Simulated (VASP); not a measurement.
# SiS2 (P-3m1) in VASP: G0W0 quasiparticle levels with PBE

Aim: the G0W0 quasiparticle levels of SiS2 with PBE.

Everything below comes from runs of VASP 6.6.1. Logs are shortened: lines on timing, memory, paths and dates and some standing lists are left out, and cuts for length are marked.

### 1 The cell of the first run

Symmetry: P-3m1, No. 164, trigonal system. Conventional cell: a = 3.281 Å, b = 3.281 Å, c = 5.893 Å, α = 90.00°, β = 90.00°, γ = 120.00°. Within 3.0 Å of Si (site symmetry -3m) lie 6 S at 2.31 Å. S (site symmetry 3m) has 3 Si at 2.31 Å within 3.0 Å.

### 2 G0W0 quasiparticle levels, PBE

Contents of POSCAR:

```
SiS2
1.0
    3.2811377203      0.0000000000      0.0000000000
   -1.6405688601      2.8415486191      0.0000000000
    0.0000000000      0.0000000000      5.8925371536
Si S
1 2
Direct
    0.0000000000      0.0000000000      0.0000000000
    0.3333333333      0.6666666667      0.2228893834
    0.6666666667      0.3333333333      0.7771106166
```

Contents of INCAR.step1:

```
ALGO = Normal
EDIFF = 1E-8
ENCUT = 500
GGA = PE
ISMEAR = 0
LASPH = T
LCHARG = F
LREAL = F
LWAVE = T
NELM = 80
PREC = Accurate
SIGMA = 0.01
```

Contents of INCAR.step2:

```
ALGO = Exact
EDIFF = 1E-8
ENCUT = 500
GGA = PE
ISMEAR = 0
ISTART = 1
LASPH = T
LCHARG = F
LOPTICS = T
LREAL = F
LWAVE = T
NBANDS = 97
NELM = 1
PREC = Accurate
SIGMA = 0.01
```

Contents of INCAR.step3:

```
ALGO = EVGW0
EDIFF = 1E-8
ENCUT = 500
ENCUTGW = 80.0
GGA = PE
ISMEAR = 0
ISTART = 1
LASPH = T
LCHARG = F
LREAL = F
LWAVE = F
NBANDS = 97
NBANDSGW = 16
NELMGW = 1
NOMEGA = 48
PREC = Accurate
PRECFOCK = Fast
SIGMA = 0.01
```

Contents of KPOINTS:

```
k-points
0
Gamma
  6 6 2
```

Potentials or basis: VASP PAW PBE potentials, release 64 (Si_GW, S_GW).

Started as:

```console
$ cat potpaw_PBE.64/Si_GW/POTCAR potpaw_PBE.64/S_GW/POTCAR > POTCAR
$ cp INCAR.step1 INCAR
$ mpirun -np 1 vasp_std > vasp.out
$ cp INCAR.step2 INCAR
$ mpirun -np 1 vasp_std > vasp.out
$ cp INCAR.step3 INCAR
$ mpirun -np 1 vasp_std > vasp.out
```

OUTCAR:

```text
EDIFF = 1E-8
   ENCUT = 500
   ENCUTGW = 80.0
   GGA = PE
   ISMEAR = 0
   ISTART = 1
   LASPH = T
   LREAL = F
   NELMGW = 1
   PREC = Accurate
   PRECFOCK = Fast

 ion  position               nearest neighbor table
   1  0.000  0.000  0.000-   2 2.31   3 2.31   2 2.31   3 2.31   3 2.31   2 2.31
   2  0.333  0.667  0.223-   1 2.31   1 2.31   1 2.31
   3  0.667  0.333  0.777-   1 2.31   1 2.31   1 2.31

  LATTYP: Found a hexagonal cell.
 ALAT       =     3.2811377203
 C/A-ratio  =     1.7958822993

  Lattice vectors:

 A1 = (   3.2811377203,   0.0000000000,   0.0000000000)
 A2 = (  -1.6405688601,   2.8415486191,   0.0000000000)
 A3 = (   0.0000000000,   0.0000000000,   5.8925371536)

Analysis of symmetry for initial positions (statically):
=====================================================================
 Subroutine PRICEL returns:
 Original cell was already a primitive cell.

 Routine SETGRP: Setting up the symmetry group for a
 hexagonal supercell.

 Subroutine GETGRP returns: Found 12 space group operations
 (whereof 12 operations were pure point group operations)
 out of a pool of 24 trial point group operations.

The static configuration has the point symmetry D_3d.

Analysis of symmetry for dynamics (positions and initial velocities):
=====================================================================
 Subroutine PRICEL returns:
 Original cell was already a primitive cell.

 Routine SETGRP: Setting up the symmetry group for a
 hexagonal supercell.

 Subroutine GETGRP returns: Found 12 space group operations
 (whereof 12 operations were pure point group operations)
 out of a pool of 24 trial point group operations.

The dynamic configuration has the point symmetry D_3d.

 Subroutine INISYM returns: Found 12 space group operations
 (whereof 12 operations are pure point group operations),
 and found     1 'primitive' translations

----------------------------------------------------------------------------------------

                                     Primitive cell

  volume of cell :      54.9391

  direct lattice vectors                    reciprocal lattice vectors
     3.281137720  0.000000000  0.000000000     0.304772334  0.175960389  0.000000000
    -1.640568860  2.841548619  0.000000000     0.000000000  0.351920778  0.000000000
     0.000000000  0.000000000  5.892537154     0.000000000  0.000000000  0.169706185

  length of vectors
     3.281137720  3.281137720  5.892537154     0.351920778  0.351920778  0.169706185

  position of ions in fractional coordinates (direct lattice)
     0.000000000  0.000000000  0.000000000
     0.333333333  0.666666667  0.222889383
     0.666666667  0.333333333  0.777110617

  ion indices of the primitive-cell ions
   primitive index   ion index
                 1           1
                 2           2
                 3           3

----------------------------------------------------------------------------------------

 KPOINTS: k-points

Automatic generation of k-mesh.
 Grid dimensions read from file:
 generate k-points for:    6    6    2

 Generating k-lattice:

  Cartesian coordinates                     Fractional coordinates (reciprocal lattice)
     0.050795389  0.029326731  0.000000000     0.166666667 -0.000000000  0.000000000
     0.000000000  0.058653463  0.000000000     0.000000000  0.166666667  0.000000000
     0.000000000  0.000000000  0.084853092     0.000000000  0.000000000  0.500000000

  Length of vectors
     0.058653463  0.058653463  0.084853092

  Shift w.r.t. Gamma in fractional coordinates (k-lattice)
     0.000000000  0.000000000  0.000000000

 Subroutine IBZKPT returns following result:
 ===========================================

 Found     14 irreducible k-points:

 Following reciprocal coordinates:
            Coordinates               Weight
  0.000000  0.000000  0.000000      1.000000
  0.166667  0.000000  0.000000      6.000000
  0.333333  0.000000  0.000000      6.000000
  0.500000  0.000000  0.000000      3.000000
  0.166667  0.166667  0.000000      6.000000
  0.333333  0.166667  0.000000     12.000000
  0.333333  0.333333  0.000000      2.000000
  0.000000  0.000000  0.500000      1.000000
  0.166667  0.000000  0.500000      6.000000
  0.333333  0.000000  0.500000      6.000000
  0.500000  0.000000  0.500000      3.000000
  0.166667  0.166667  0.500000      6.000000
  0.333333  0.166667  0.500000     12.000000
  0.333333  0.333333  0.500000      2.000000
   k-points           NKPTS =     14   k-points in BZ     NKDIM =     72   number of bands    NBANDS=     97
   number of dos      NEDOS =    301   number of ions     NIONS =      3
   total plane-waves  NPLWV =  27648
   dimension x,y,z NGX =    24 NGY =   24 NGZ =   48
   dimension x,y,z NGXF=    48 NGYF=   48 NGZF=   96
   ions per type =               1   2
   NGX,Y,Z   is equivalent  to a cutoff of  12.16, 12.16, 13.54 a.u.
   NGXF,Y,Z  is equivalent  to a cutoff of  24.32, 24.32, 27.08 a.u.
 SYSTEM =  unknown system
   PREC   = accura    normal or accurate (medium, high low for compatibility)
   ISTART =      1    job   : 0-new  1-cont  2-samecut
   ICHARG =      0    charge: 1-file 2-atom 10-const
   ISPIN  =      1    spin polarized calculation?
   LNONCOLLINEAR =      F non collinear calculations
   LSORBIT =      F    spin-orbit coupling
   LASPH  =      T    aspherical Exc in radial PAW
   ENCUT  =  500.0 eV  36.75 Ry    6.06 a.u.   5.98  5.98 10.74*2*pi/ulx,y,z
   NELM   =     60;   NELMIN=  2; NELMDL=  0     # of ELM steps
   EDIFF  = 0.1E-07   stopping-criterion for ELM
   LREAL  =      F    real-space projection
   EDIFFG = 0.1E-06   stopping-criterion for IOM
   NSW    =      0    number of steps for IOM
   IBRION =     -1    ionic relax: 0-MD 1-quasi-New 2-CG
   NFREE  =      0    steps in history (QN), initial steepest desc. (CG)
   ISIF   =      0    stress and relaxation
   ISYM   =      3    0-nonsym 1-usesym 2-fastsym
   POTIM  = 0.5000    time-step for ionic-motion
   TEBEG  =    0.0;   TEEND  =   0.0 temperature during run
   PSTRESS=    0.0 pullay stress
   NELECT =      16.0000    total number of electrons
   NUPDOWN=      -1.0000    fix difference up-down
   EMIN   =  10.00;   EMAX   =-10.00  energy-range for DOS
   EFERMI =   0.00;   METHOD = LEGACY
   ISMEAR =     0;   SIGMA  =   0.01  broadening in eV -4-tet -1-fermi 0-gaus
   EFERMI_NEDOS =   21; number of points for ismear=-14 and -15
   IALGO  =     38    algorithm
   IMIX   =      4    mixing-type and parameters
     AMIX     =   0.40;   BMIX     =  1.00
     AMIX_MAG =   1.60;   BMIX_MAG =  1.00
  volume/ion in A,a.u.               =      18.31       123.58
  Fermi-wavevector in a.u.,A,eV,Ry     =   1.085144  2.050626 16.021382  1.177538
  Thomas-Fermi vector in A             =   2.221251
   LORBIT       =      0    0 simple, 1 ext, 2 COOP (PROOUT), +10 PAW based schemes
   GGA     = PE    functional components
   LHFCALC =     T    Hartree Fock is set to
   PRECFOCK=fast      Normal, Fast or Accurate (Low or Medium for compatibility)
   ENCUT4O =  -1.0   cutoff for four orbital integrals eV
   NKREDX  =     1    reduce k-point grid by
   NKREDY  =     1    reduce k-point grid by
   NKREDZ  =     1    reduce k-point grid by
   AEXX    =    1.0000 exact exchange contribution
   HFSCREEN=    0.0000 screening length (either q_TF or 0.3 A-1)
   HFSCREENC=   0.0000 screening length for correlation (either q_TF or 0.3 A-1)
   ENCUTFOCK=  -1.0 apply spherical cutoff to Coloumb kernel
   IVDW    =     0    specifies the selected vdW correction
   LEPSILON=     F    determine dielectric tensor
   LRPA    =     F    only Hartree local field effects (RPA)
   LRPAFORCE           =     F    calculate RPA forces
   ENCUTGW             =  80.0    cutoff for response function in eV
   ENCUTGWSOFT         =  64.0    soft cutoff for Coulomb kernel in GW response function in eV
   ENCUTLF             =  -1.0    cutoff for local field effects
   NELMGW              =     1    number of iterations in solving QP/BSE equation
   NELMHF              =     1    number of iterations in the inner HF iteration
   NKREDLFX            =     1    NKREDLFY  =   1   NKREDLFZ  =   1
 non-spin polarized calculation
 Gauss-broadening in eV      SIGMA  =   0.01
  energy-cutoff  :      500.00
  volume of cell :       54.94
 maximum number of plane-waves:      1404
 NGX is ok and might be reduce to    24
  NGX = 14; NGY = 14; NGZ = 28
   NGX = 11   NGY = 11   NGZ = 21
 maximum number of plane-waves:        99
 NGX is ok and might be reduce to    10

 QP shifts <psi_nk| G(iteration)W_0 |psi_nk>: iteration 1
 for sc-GW calculations column KS-energies equals QP-energies in previous step
 and V_xc(KS)=  KS-energies - (<T + V_ion + V_H > + <T+V_H+V_ion>^1  + <V_x>^1)

 k-point   1 :       0.0000    0.0000    0.0000
  band No.  KS-energies  QP-energies   sigma(KS)   V_xc(KS)     V^pw_x(r,r')   Z            occupation Imag(sigma)

      1     -10.5638     -10.9364     -13.2650     -12.7234     -21.4473       0.6879       2.0000       1.6867
      2      -7.7425      -7.9962     -13.8580     -13.4845     -21.4199       0.6793       2.0000       1.2302
      3      -1.1353      -1.8228     -12.5982     -11.6593     -16.8784       0.7321       2.0000       0.4630
      4       4.3456       4.0013     -14.0813     -13.6327     -16.0398       0.7675       2.0000       0.0743
      5       4.3456       4.0013     -14.0813     -13.6327     -16.0398       0.7675       2.0000       0.0743
      6       4.4557       4.0637     -14.0559     -13.5480     -16.0759       0.7719       2.0000       0.0720
[... 8 lines left out ...]
     15      13.2410      14.0270     -10.2774     -11.2845      -5.5145       0.7803       0.0000      -0.1554
     16      16.0528      17.0195     -10.4193     -11.6805      -5.1617       0.7665       0.0000      -0.3755

 k-point   2 :       0.1667    0.0000    0.0000
  band No.  KS-energies  QP-energies   sigma(KS)   V_xc(KS)     V^pw_x(r,r')   Z            occupation Imag(sigma)

      1     -10.1489     -10.5128     -13.3236     -12.7899     -21.3701       0.6820       2.0000       1.5872
      2      -7.4682      -7.7215     -13.9614     -13.5899     -21.4257       0.6818       2.0000       1.1843
      3      -0.8999      -1.5448     -12.7788     -11.9054     -16.9422       0.7384       2.0000       0.4264
      4       1.6902       1.1627     -13.2716     -12.5722     -16.0015       0.7541       2.0000       0.1574
      5       3.1640       2.7125     -13.7193     -13.1267     -16.0154       0.7619       2.0000       0.0964
      6       3.2429       2.8108     -13.6327     -13.0648     -15.8899       0.7608       2.0000       0.0979
[... 8 lines left out ...]
     15      14.1083      14.9120     -10.3167     -11.3492      -5.3313       0.7784       0.0000      -0.1960
     16      14.6631      15.2808      -9.5606     -10.3467      -4.7009       0.7857       0.0000      -0.2179
[... 208 lines left out ...]
      5       0.6536       0.0656     -13.0488     -12.2665     -16.2016       0.7516       2.0000       0.2304
      6       1.8853       1.3397     -13.3482     -12.6166     -16.2559       0.7458       2.0000       0.1596
[... 8 lines left out ...]
     15      15.4124      16.0326      -9.7161     -10.5151      -4.4528       0.7762       0.0000      -0.2678
     16      16.8645      17.6328     -10.6184     -11.6271      -5.0798       0.7617       0.0000      -0.3536

 k-point  14 :       0.3333    0.3333    0.5000
  band No.  KS-energies  QP-energies   sigma(KS)   V_xc(KS)     V^pw_x(r,r')   Z            occupation Imag(sigma)

      1      -7.0072      -7.2523     -14.2321     -13.8753     -21.4647       0.6871       2.0000       1.0661
      2      -7.0072      -7.2523     -14.2321     -13.8753     -21.4647       0.6871       2.0000       1.0661
      3      -3.3093      -3.9714     -12.8491     -11.9400     -17.3174       0.7283       2.0000       0.4686
      4      -0.1932      -0.8225     -12.8974     -12.0551     -16.4739       0.7470       2.0000       0.3151
      5      -0.1932      -0.8225     -12.8974     -12.0551     -16.4739       0.7470       2.0000       0.3151
      6       0.3440      -0.3064     -13.0007     -12.1268     -16.3425       0.7442       2.0000       0.2368
[... 8 lines left out ...]
     15      14.4992      15.2168     -10.3147     -11.2402      -5.0597       0.7753       0.0000      -0.2366
     16      14.9387      15.5410      -9.9432     -10.7173      -4.8335       0.7781       0.0000      -0.2742
```

Run time: 12 min. Hardware: 1 thread of Intel Xeon 8259CL, shared host; peak memory 0.8 GiB.

What came out:

```
Quasiparticle gap                                   : 2.29 eV
Least direct quasiparticle gap                      : 2.90 eV
Band gap of the starting levels on the mesh         : 1.40 eV
Least direct gap of the starting levels on the mesh : 1.96 eV
```

Caveat: the k points lie up to 0.53 Å⁻¹ apart; bands, screening cutoff and mesh are small and nothing is extrapolated, so the quasiparticle values aren't converged.
